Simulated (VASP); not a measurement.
Runs of VASP 6.6.1 on AgCl. The structure is that of space group Fm-3m (No. 225), or close to it. The cells are those of the table. 

```tsv
cell	gap on the mesh (eV)	pressure (GPa)
a = 3.687, b = 3.687, c = 3.608 Å, angles 60.7, 60.7, 58.6°, 2 atoms	1.36	18.2
a = 4.079 Å, angles 60.0°, 2 atoms	1.46	-4.5
a = 3.844, b = 3.844, c = 3.765 Å, angles 60.7, 60.7, 58.6°, 2 atoms	1.29	5.2
a = 3.765 Å, angles 60.0°, 2 atoms	1.46	8.4
a = 4.236 Å, angles 60.0°, 2 atoms	1.53	(a)
a = 3.608 Å, angles 60.0°, 2 atoms	(b)	24.0
```

Alike in all rows: task single point; level r2SCAN; potentials or basis VASP PAW PBE potentials, release 64 (Ag, Cl); no spin polarisation; k mesh 8 × 8 × 8; cutoff (eV) 550; smearing gaussian 0.05 eV.

Q: Estimate the missing entries.

A: (a) -6.5; (b) 1.59.

Caveats: the PAW data sets were made with another functional, which shifts forces and pressure a little; the cell stands under pressure (at least some runs); the cell stands under tension (at least some runs); the stress differs along the axes, from 14 to 20 GPa (at least some runs).

A k mesh can miss the band edges, and the runs leave out spin-orbit coupling on Ag.

Cost: 6 timed runs behind this (r2SCAN single point; inputs of 2 atoms) took 33 s to 2.1 min of wall time each (median 41 s), on one MPI rank of Intel Xeon 6975P-C (Granite Rapids). Launch command: `mpirun -np 1 vasp_std > vasp.out`. The hosts were shared with other jobs.
